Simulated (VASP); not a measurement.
# Li16Nb16CuO48 (a cell with a defect) in VASP: a series of runs

The runs below take Li16Nb16CuO48 (a cell with a defect) through single point, with PBE.

All numbers are computed with VASP 6.6.1; they aren't measurements. Logs are shortened: lines on timing, memory, paths and dates and some standing lists are left out, and cuts for length are marked.

## (1) The cell of the first run

The cell holds a defect, 81 atoms: a = 11.101 Å, b = 11.101 Å, c = 11.101 Å, α = 55.75°, β = 55.75°, γ = 55.75°.

## (2) Single point, PBE

File INCAR:

```
SYSTEM = Li16Nb16CuO48
ALGO = Normal
EDIFF = 1E-6
ENCUT = 520
GGA = PE
ISIF = 2
ISMEAR = -1
LASPH = .True.
LCHARG = .True.
LELF = .True.
LREAL = Auto
LVHAR = .True.
LWAVE = .False.
NBANDS = 324
NELECT = 554.0
NELM = 60
PREC = Accurate
SIGMA = 0.01
```

File KPOINTS:

```
k-points
0
Gamma
  1 1 1
  0 0 0
```

File POSCAR:

```
Li16Nb16CuO48
1.0
    5.1899002700      2.9963903200      9.3444465000
   -5.1899002700      2.9963903200      9.3444465000
    0.0000000000     -5.9927806400      9.3444465000
Li Nb O Cu
16 16 48 1
Direct
    0.3361652183      0.3387131266      0.3380868504
    0.1101718741      0.1092963871      0.1098488560
    0.3601143683      0.3610687872      0.8580941811
    0.1095755798      0.1106767143      0.6078027838
    0.3617709730      0.8576566396      0.3596858315
    0.1109175701      0.6076332812      0.1095225485
    0.3610073346      0.8587947443      0.8584832145
    0.1088481755      0.6109525681      0.6104559987
    0.8582310862      0.3596936713      0.3615823307
    0.6081203115      0.1091974264      0.1108607132
    0.8588423241      0.3601677662      0.8591247684
    0.6107776092      0.1079946799      0.6115799004
    0.8593132344      0.8583952718      0.3603333654
    0.6118373750      0.6102571202      0.1081627411
    0.8588998136      0.8583875622      0.8587725986
    0.6127569294      0.6127044230      0.6124979659
    0.5054325446      0.5055767354      0.5058977089
    0.2457051437      0.2449993722      0.2453466191
    0.5001519636      0.4986823375      0.9990223022
    0.2469675218      0.2502166913      0.7546704340
    0.4990805102      0.9991939575      0.4997547400
    0.2507840649      0.7538822848      0.2468842948
    0.5022372563      0.9975594532      0.9976536103
    0.2471029844      0.7513989693      0.7523327503
    0.9991892018      0.4997138592      0.4991756321
    0.7552754640      0.2464210043      0.2502620110
    0.9979116255      0.5017432241      0.9979587692
    0.7524406055      0.2465928509      0.7515840653
    0.9982742616      0.9972337247      0.5020178504
    0.7518182931      0.7519463177      0.2469843309
    1.0000330372      0.9994617008      0.9996067208
    0.7492033306      0.7486005449      0.7487486939
    0.1370178157      0.3211824041      0.4415295442
    0.3214722500      0.4413823563      0.1370943457
    0.4413387344      0.1376225233      0.3212843974
    0.1952377746      0.0665153112      0.3889182802
    0.3893619993      0.1945605308      0.0668290023
    0.0671870537      0.3887496259      0.1948674199
    0.1408085583      0.3210367748      0.9439911084
    0.3247687392      0.4473262580      0.6441304213
    0.4471088882      0.1374494903      0.8203518134
    0.1952149105      0.0710561777      0.8905708961
    0.3914987050      0.1987588918      0.5690354346
    0.0731918300      0.3900778790      0.6937441465
    0.1379365883      0.8199829167      0.4468205822
    0.3217241787      0.9434149085      0.1405408183
    0.4477441204      0.6436510313      0.3247618275
    0.2002371644      0.5677593234      0.3912064795
    0.3907251227      0.6933811520      0.0728580291
    0.0717759197      0.8899582584      0.1949390696
    0.1409829276      0.8207019428      0.9456022522
    0.3196159538      0.9477418843      0.6418986052
    0.4453252269      0.6408524870      0.8221926449
    0.1946222078      0.5722283523      0.8900598991
    0.3926831712      0.6996607118      0.5718916290
    0.0702740394      0.8907368113      0.6950065249
    0.6437929763      0.3245902349      0.4476188675
    0.8205713124      0.4466979513      0.1378081805
    0.9442054800      0.1403364769      0.3213013011
    0.6938861816      0.0729779401      0.3901156192
    0.8912031073      0.1944597035      0.0712243945
    0.5700192316      0.3912433407      0.1978326435
    0.6423130676      0.3190987657      0.9477156640
    0.8225550465      0.4447886521      0.6409943645
    0.9460072775      0.1403483176      0.8209366042
    0.6954488008      0.0696299164      0.8908590376
    0.8903858893      0.1941377179      0.5723909493
    0.5720926171      0.3921422497      0.6998415628
    0.6410619134      0.8224842030      0.4447908796
    0.8213634577      0.9454695509      0.1405618306
    0.9479987552      0.6418757697      0.3195080937
    0.6999712034      0.5717203336      0.3925466151
    0.8912699549      0.6948051930      0.0700535925
    0.5727613627      0.8899075711      0.1942795891
    0.6417376270      0.8186588577      0.9450792278
    0.8192484062      0.9449947701      0.6413421551
    0.9454944270      0.6411467714      0.8190025365
    0.6953727529      0.5700427930      0.8900672201
    0.8910425518      0.6947282431      0.5700470707
    0.5706907603      0.8902483950      0.6947052870
    0.4166758674      0.4119035018      0.4125231322
```

Potentials or basis: VASP PAW PBE potentials, release 64 (Li_sv, Nb_sv, O, Cu).

The run is started by

```console
> cat potpaw_PBE.64/Li_sv/POTCAR potpaw_PBE.64/Nb_sv/POTCAR potpaw_PBE.64/O/POTCAR potpaw_PBE.64/Cu/POTCAR > POTCAR
> mpirun -np 1 vasp_gam > vasp.out
```

OUTCAR:

```text
SYSTEM = Li16Nb16CuO48
   EDIFF = 1E-6
   ENCUT = 520
   GGA = PE
   ISIF = 2
   ISMEAR = -1
   LASPH = .True.
   LREAL = Auto
   NELECT = 554.0
   NELM = 60
   PREC = Accurate

 ion  position               nearest neighbor table
   1  0.336  0.339  0.338-  33 1.90  34 1.91  35 1.92  81 2.13  18 2.59
   2  0.110  0.109  0.110-  46 2.09  59 2.09  39 2.09  61 2.26  42 2.26  50 2.26
   3  0.360  0.361  0.858-  37 2.06  68 2.08  54 2.09  40 2.19  39 2.27
   4  0.110  0.111  0.608-  33 2.07  52 2.08  65 2.09  67 2.25  56 2.27
   5  0.362  0.858  0.360-  36 2.06  55 2.08  74 2.09  47 2.18  46 2.27
   6  0.111  0.608  0.110-  34 2.07  71 2.08  51 2.09  54 2.25  73 2.27
   7  0.361  0.859  0.858-  80 2.07  42 2.10  49 2.10  53 2.24  52 2.24  51 2.26
   8  0.109  0.611  0.610-  77 2.06  45 2.06  40 2.13  79 2.27  44 2.27  48 2.27
   9  0.858  0.360  0.362-  38 2.06  72 2.08  67 2.08  57 2.19  59 2.27
  10  0.608  0.109  0.111-  35 2.07  63 2.08  70 2.09  74 2.25  66 2.27
  11  0.859  0.360  0.859-  78 2.07  61 2.10  44 2.10  64 2.24  63 2.24  65 2.26
  12  0.611  0.108  0.612-  76 2.05  41 2.06  57 2.13  80 2.26  43 2.27  60 2.27
  13  0.859  0.858  0.360-  79 2.07  50 2.09  60 2.11  71 2.24  69 2.24  70 2.26
  14  0.612  0.610  0.108-  75 2.05  58 2.06  47 2.13  62 2.27  78 2.27  49 2.27
  15  0.859  0.858  0.859-  66 2.08  73 2.09  56 2.09  75 2.25  77 2.25  76 2.25
  16  0.613  0.613  0.612-  53 2.07  69 2.07  64 2.07  55 2.28  72 2.28  68 2.28
  17  0.505  0.506  0.506-  40 1.92  47 1.92  57 1.92  55 2.11  68 2.11  72 2.11  81 2.58
  18  0.246  0.245  0.245-  36 1.86  37 1.86  38 1.86  35 2.21  33 2.21  34 2.21   1 2.59
  19  0.500  0.499  0.999-  53 1.87  63 1.87  34 1.89  78 2.17  49 2.18  62 2.19
  20  0.247  0.250  0.755-  42 1.87  44 1.87  43 1.93  39 2.11  41 2.17  40 2.23
  21  0.499  0.999  0.500-  69 1.87  52 1.87  35 1.89  80 2.16  60 2.18  43 2.20
  22  0.251  0.754  0.247-  50 1.87  49 1.87  48 1.93  46 2.11  45 2.17  47 2.22
  23  0.502  0.998  0.998-  41 1.87  75 1.87  46 1.90  66 2.16  37 2.16  74 2.18
  24  0.247  0.751  0.752-  54 1.87  56 1.88  55 1.89  51 2.14  52 2.18  53 2.18
  25  0.999  0.500  0.499-  64 1.87  71 1.87  33 1.89  79 2.16  44 2.18  48 2.20
  26  0.755  0.246  0.250-  61 1.87  60 1.87  62 1.93  59 2.11  58 2.17  57 2.23
  27  0.998  0.502  0.998-  58 1.87  77 1.87  39 1.90  73 2.15  38 2.16  54 2.18
  28  0.752  0.247  0.752-  67 1.87  66 1.88  68 1.89  65 2.14  63 2.18  64 2.18
  29  0.998  0.997  0.502-  45 1.87  76 1.87  59 1.90  56 2.15  36 2.16  67 2.18
  30  0.752  0.752  0.247-  74 1.87  73 1.88  72 1.89  70 2.14  71 2.18  69 2.18
  31  0.000  0.999  1.000-  70 1.88  65 1.88  51 1.88  61 2.17  42 2.17  50 2.17
  32  0.749  0.749  0.749-  78 1.88  80 1.88  79 1.88  75 2.17  76 2.17  77 2.17
  33  0.137  0.321  0.442-  25 1.89   1 1.90   4 2.07  18 2.21
  34  0.321  0.441  0.137-  19 1.89   1 1.91   6 2.07  18 2.21
  35  0.441  0.138  0.321-  21 1.89   1 1.92  10 2.07  18 2.21
[... 43 lines left out ...]
  79  0.891  0.695  0.570-  32 1.88  13 2.07  25 2.16   8 2.27
  80  0.571  0.890  0.695-  32 1.88   7 2.07  21 2.16  12 2.26
  81  0.417  0.412  0.413-  62 2.06  43 2.07  48 2.08   1 2.13  57 2.32  47 2.34  40 2.35  17 2.58

  LATTYP: Found a trigonal (rhomboedric) cell.
 ALAT       =    11.1009954578
 COS(alpha) =     0.5628563531

  Lattice vectors:

 A1 = (   5.1899002700,   2.9963903200,   9.3444465000)
 A2 = (  -5.1899002700,   2.9963903200,   9.3444465000)
 A3 = (   0.0000000000,  -5.9927806400,   9.3444465000)

Analysis of symmetry for initial positions (statically):
=====================================================================
 Subroutine PRICEL returns:
 Original cell was already a primitive cell.

 Routine SETGRP: Setting up the symmetry group for a
 trigonal (rhombohedral) supercell.

 Subroutine GETGRP returns: Found  1 space group operations
 (whereof  1 operations were pure point group operations)
 out of a pool of 12 trial point group operations.

The static configuration has the point symmetry C_1 .

Analysis of symmetry for dynamics (positions and initial velocities):
[... 225 lines left out ...]
            Coordinates               Weight
  0.000000  0.000000  0.000000      1.000000
   k-points           NKPTS =      1   k-points in BZ     NKDIM =      1   number of bands    NBANDS=    324
   number of dos      NEDOS =    301   number of ions     NIONS =     81
   total plane-waves  NPLWV = 592704
   dimension x,y,z NGX =    84 NGY =   84 NGZ =   84
   dimension x,y,z NGXF=   168 NGYF=  168 NGZF=  168
   ions per type =              16  16  48   1
   NGX,Y,Z   is equivalent  to a cutoff of  12.58, 12.58, 12.58 a.u.
   NGXF,Y,Z  is equivalent  to a cutoff of  25.16, 25.16, 25.16 a.u.
 SYSTEM =  Li16Nb16CuO48
   PREC   = accura    normal or accurate (medium, high low for compatibility)
   ISTART =      0    job   : 0-new  1-cont  2-samecut
   ICHARG =      2    charge: 1-file 2-atom 10-const
   ISPIN  =      1    spin polarized calculation?
   LNONCOLLINEAR =      F non collinear calculations
   LSORBIT =      F    spin-orbit coupling
   LASPH  =      T    aspherical Exc in radial PAW
   ENCUT  =  520.0 eV  38.22 Ry    6.18 a.u.  20.64 20.64 20.64*2*pi/ulx,y,z
   NELM   =     60;   NELMIN=  2; NELMDL= -5     # of ELM steps
   EDIFF  = 0.1E-05   stopping-criterion for ELM
   LREAL  =      T    real-space projection
   EDIFFG = 0.1E-04   stopping-criterion for IOM
   NSW    =      0    number of steps for IOM
   IBRION =     -1    ionic relax: 0-MD 1-quasi-New 2-CG
   NFREE  =      0    steps in history (QN), initial steepest desc. (CG)
   ISIF   =      2    stress and relaxation
   ISYM   =      2    0-nonsym 1-usesym 2-fastsym
   POTIM  = 0.5000    time-step for ionic-motion
   TEBEG  =    0.0;   TEEND  =   0.0 temperature during run
   PSTRESS=    0.0 pullay stress
   NELECT =     554.0000    total number of electrons
   NUPDOWN=      -1.0000    fix difference up-down
   EMIN   =  10.00;   EMAX   =-10.00  energy-range for DOS
   EFERMI =   0.00;   METHOD = LEGACY
   ISMEAR =    -1;   SIGMA  =   0.01  broadening in eV -4-tet -1-fermi 0-gaus
   EFERMI_NEDOS =   21; number of points for ismear=-14 and -15
   IALGO  =     38    algorithm
   IMIX   =      4    mixing-type and parameters
     AMIX     =   0.40;   BMIX     =  1.00
     AMIX_MAG =   1.60;   BMIX_MAG =  1.00
  volume/ion in A,a.u.               =      10.76        72.64
  Fermi-wavevector in a.u.,A,eV,Ry     =   1.407421  2.659640 26.950879  1.980834
  Thomas-Fermi vector in A             =   2.529682
   LORBIT       =      0    0 simple, 1 ext, 2 COOP (PROOUT), +10 PAW based schemes
   GGA     = PE    functional components
   LHFCALC =     F    Hartree Fock is set to
   AEXX    =    0.0000 exact exchange contribution
   IVDW    =     0    specifies the selected vdW correction
   LEPSILON=     F    determine dielectric tensor
   LRPA    =     F    only Hartree local field effects (RPA)
 non-spin polarized calculation
  energy-cutoff  :      520.00
  volume of cell :      871.89
 maximum number of plane-waves:     11751
 NGX is ok and might be reduce to    84
   NGX = 41   NGY = 41   NGZ = 41

 number of electron     554.0000009 magnetization

 Free energy of the ion-electron system (eV)
  ---------------------------------------------------
  ext. energy  EPLUGINS =         0.00000000
  ---------------------------------------------------
  free energy    TOTEN  =      -647.19519066 eV

  energy without entropy =     -647.19519066  energy(sigma->0) =     -647.19519066

 E-fermi :   5.6752     XC(G=0): -10.7485

 val. band max:        5.3588006899   @ k =   0.0000   0.0000   0.0000
 cond. band min:       7.1165545049   @ k =   0.0000   0.0000   0.0000
 fundamental gap:      1.7577538149
 Fermi energy:         5.6751570074

 k-point     1 :       0.0000    0.0000    0.0000
  band No.  band energies     occupation
      1     -50.7875      2.00000
      2     -50.7803      2.00000
      3     -50.7788      2.00000
      4     -50.7774      2.00000
      5     -50.7500      2.00000
      6     -50.7467      2.00000
[... 281 lines left out ...]
    288       7.3027      0.00000
    289       7.5108      0.00000
 [bands above 289 left out]

------------------------ aborting loop because EDIFF is reached ----------------------------------------

  FORCE on cell =-STRESS in cart. coord.  units (eV):
  Direction    XX          YY          ZZ          XY          YZ          ZX
  --------------------------------------------------------------------------------------
  -------------------------------------------------------------------------------------
  Total       -7.4441124     -7.1909654      1.0251993      0.1082049     -0.0145068      0.0067506
  in kB      -13.6792182    -13.2140379      1.8838948      0.1988361     -0.0266576      0.0124049
  external PRESSURE =      -8.3364538 kB  Pullay stress =       0.0000000 kB

 VOLUME and BASIS-vectors are now :
 -----------------------------------------------------------------------------
  energy-cutoff  :      520.00
  volume of cell :      871.89
      direct lattice vectors                 reciprocal lattice vectors
     5.189900270  2.996390320  9.344446500     0.096340965  0.055622482  0.035671811
    -5.189900270  2.996390320  9.344446500    -0.096340965  0.055622482  0.035671811
     0.000000000 -5.992780640  9.344446500     0.000000000 -0.111244964  0.035671811

 POSITION                                       TOTAL-FORCE (eV/Angst)
 -----------------------------------------------------------------------------------
     -0.01322     -0.00388      9.46560        -0.000097      0.001113      0.020835
      0.00454     -0.00069      3.07729         0.002220      0.002401     -0.000576
     -0.00495     -2.98142     14.75747        -0.002069     -0.000301     -0.002866
     -0.00571     -2.98247      7.73772         0.000710     -0.002337     -0.003939
     -2.57360      1.49836     14.75594        -0.002620      0.000599     -0.001973
     -2.57791      1.49671      7.73789        -0.002127      0.000058     -0.004027
[... 73 lines left out ...]
     -1.65847      0.21433     20.14330        -0.001989      0.008141     -0.010762
      0.02477      0.01059     11.59742        -0.002274      0.000611      0.020171
 -----------------------------------------------------------------------------------
    total drift:                                0.004570     -0.001118      0.018299

  FREE ENERGIE OF THE ION-ELECTRON SYSTEM (eV)
  ---------------------------------------------------
  free  energy   TOTEN  =      -647.1951906608 eV

  energy  without entropy=     -647.1951906608  energy(sigma->0) =     -647.19519066
```

Run time: 16 min. Hardware: 1 thread of Intel Xeon Platinum 8259CL at 2.50GHz (Skylake/Cascade Lake), shared host; peak memory 1.2 GiB.

Results:

* Free energy: -647.1952 eV
* Largest force: 0.041 eV/Å

Forces on the atoms (eV/Å):
```
Li   0.000  0.001  0.021
Li   0.002  0.002 -0.001
Li  -0.002  0.000 -0.003
Li   0.001 -0.002 -0.004
Li  -0.003  0.001 -0.002
Li  -0.002  0.000 -0.004
Li  -0.002 -0.003 -0.003
Li   0.002  0.000 -0.003
Li   0.000  0.002 -0.003
Li   0.000  0.003 -0.004
Li   0.001  0.001 -0.003
Li  -0.003  0.003 -0.003
Li   0.001  0.001 -0.002
Li  -0.001 -0.004 -0.005
Li   0.001  0.001 -0.003
Li   0.002 -0.002 -0.003
Nb   0.002  0.000  0.033
Nb  -0.003  0.003  0.032
Nb  -0.002 -0.006  0.038
Nb   0.008  0.000  0.031
Nb  -0.005  0.001  0.037
Nb  -0.002 -0.006  0.031
Nb  -0.005 -0.005  0.040
Nb   0.005  0.001  0.037
Nb   0.002  0.001  0.037
Nb  -0.012  0.008  0.031
Nb   0.008  0.001  0.040
Nb  -0.005 -0.002  0.038
Nb   0.000  0.006  0.040
Nb   0.006 -0.001  0.040
Nb   0.001  0.001  0.031
Nb   0.003  0.000  0.037
O   -0.008 -0.004 -0.016
O    0.002  0.009 -0.016
O    0.008 -0.008 -0.012
O   -0.007 -0.011 -0.014
O    0.013 -0.005 -0.015
O   -0.003  0.013 -0.012
O   -0.003  0.008 -0.011
O    0.006  0.000 -0.004
O   -0.010 -0.001 -0.012
O   -0.009 -0.007 -0.012
O    0.020 -0.027 -0.017
O    0.001  0.011 -0.011
O    0.001  0.007 -0.011
O    0.012  0.001 -0.006
O   -0.006 -0.005 -0.005
O   -0.027 -0.004 -0.018
O    0.008 -0.006 -0.009
O    0.000  0.010 -0.009
O   -0.002  0.009 -0.006
O    0.008 -0.006 -0.010
O   -0.009 -0.005 -0.011
O   -0.010 -0.003 -0.009
O    0.013 -0.006 -0.019
O   -0.003  0.009 -0.014
O   -0.004  0.006 -0.003
O    0.008 -0.011 -0.015
O   -0.005 -0.007 -0.009
O   -0.006 -0.005 -0.011
O    0.011 -0.005 -0.010
O    0.018  0.025 -0.016
O    0.004  0.011 -0.012
O    0.007 -0.005 -0.011
O   -0.009 -0.006 -0.009
O   -0.007 -0.006 -0.011
O    0.010 -0.004 -0.014
O    0.004  0.013 -0.015
O    0.002  0.011 -0.009
O    0.007 -0.005 -0.010
O   -0.012 -0.002 -0.012
O   -0.013 -0.008 -0.019
O    0.007 -0.003 -0.013
O   -0.003  0.010 -0.014
O    0.001  0.011 -0.013
O    0.008 -0.004 -0.012
O   -0.011 -0.001 -0.016
O   -0.009 -0.002 -0.011
O    0.007 -0.004 -0.011
O   -0.002  0.008 -0.011
Cu  -0.002  0.001  0.020
```

Levels at points of the mesh, in eV from the Fermi level:
```csv
k point,band 275,band 276,band 277,band 278,band 279,band 280
"(0.00, 0.00, 0.00)",-1.11,-0.33,-0.32,1.44,1.45,1.46
```

Caveat: the k points lie up to 0.73 Å⁻¹ apart; the cell carries a net charge on a neutralising background, which shifts energy and pressure; the cell is charged against a uniform background, so pressure and absolute levels hang on convention; the cutoff is under 1.25 times the usual one of these potentials, so pressure, stress and relaxed cells hold a basis-set (Pulay) error.

[end of part 1 of 2]
